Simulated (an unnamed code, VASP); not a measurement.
SnTe3As in VASP and in the unnamed code

Contents of INCAR:

```
  ALGO = Normal
  EDIFF = 1E-7
  EDIFFG = -0.04
  ENCUT = 500
  GGA = PE
  GGA_COMPAT = False
  IBRION = 2
  ISIF = 3
  ISMEAR = 0
  LASPH = True
  LCHARG = False
  LREAL = False
  LWAVE = False
  NELM = 120
  NELMIN = 4
  NSW = 90
  PREC = Accurate
  SIGMA = 0.1
```

Contents of KPOINTS:

```
k-points
0
Gamma
  4 4 4
```

The input POSCAR:

```
SnTe3As
1.0
    5.6210384900      0.0000000000      0.0000000000
    0.0000000000      5.6210384900      0.0000000000
    0.0000000000      0.0000000000      5.6210384900
Sn Te As
1 3 1
Direct
    0.0000000000      0.0000000000      0.0000000000
    0.5000000000      0.0000000000      0.0000000000
    0.0000000000      0.5000000000      0.0000000000
    0.0000000000      0.0000000000      0.5000000000
    0.5000000000      0.5000000000      0.5000000000
```

Input for the unnamed code:

```yaml
crystal:
  lattice:
    - [5.62103849, 0.0, 0.0]
    - [0.0, 5.62103849, 0.0]
    - [0.0, 0.0, 5.62103849]
  atoms:
    - { symbol: Sn, position: [0.0, 0.0, 0.0] }
    - { symbol: Te, position: [0.5, 0.0, 0.0] }
    - { symbol: Te, position: [0.0, 0.5, 0.0] }
    - { symbol: Te, position: [0.0, 0.0, 0.5] }
    - { symbol: As, position: [0.5, 0.5, 0.5] }
basis:
  ecutwfc: 420
kpoints:
  mp_grid: { grid: [4, 4, 4] }
hamiltonian:
  xc: pbe
scf:
  occupations: { method: gaussian, width: 0.1 }
  lower_state_search: "off"
output:
  forces: true
  stress: true
  eigenvalues: true
relax:
  adjacent_minimum: "off"
  f_tol: 0.04
  max_steps: 70
  cell: { stress_tol: 0.4 }
```

Alike in both runs: task relaxation of cell and atoms; functional PBE; k mesh 4 × 4 × 4; occupations gaussian, width 0.1 eV; no spin polarisation.

|  | VASP | unnamed code |
| --- | --- | --- |
| version | VASP 6.6.1 | unnamed code |
| potentials or method | VASP PAW PBE potentials, release 64 (Sn_d, Te, As) | scalar-relativistic, plane waves, PAW |
| plane-wave cutoff (eV) | 500 | 420 |
| valence electrons in the cell | 37 | 77 |

The unnamed code gave:

* gap on the k mesh at the Fermi level, each at its own relaxed structure (eV): none
* relaxed volume (Å³/atom): 36.25
* relaxed length of the cell vector where the two differ most in proportion (Å): 5.659

Q: Which values does VASP return?

A: gap on the k mesh at the Fermi level, each at its own relaxed structure (eV): none; relaxed volume (Å³/atom): 36.41; relaxed length of the cell vector where the two differ most in proportion (Å): 5.667.

A gap of «none» marks a metal or a gap that the smearing closes. VASP's potentials hold 37 valence electrons a cell and the unnamed code's 77, so a difference there can come from the potentials and not from the codes.

Neither program's run includes spin-orbit coupling.

Time and hardware:

|  | VASP | unnamed code |
| --- | --- | --- |
| wall time | not given | 25 s |
| run on | 1 core | 1 thread |
| processor | Intel Xeon 8259CL | Intel Xeon at 2.7 GHz |
| launch command | `mpirun -np 1 vasp_std > vasp.out` | `dft run input.yaml --threads 1 --pin off --max-ram 2560MiB --backend cpu --events-out ev --progress --plain --runs-dir out` |

Each run was timed once on a host shared with other jobs, which can slow it. The unnamed code's time covers its whole relaxation, of 3 steps. The unnamed code was a development build.
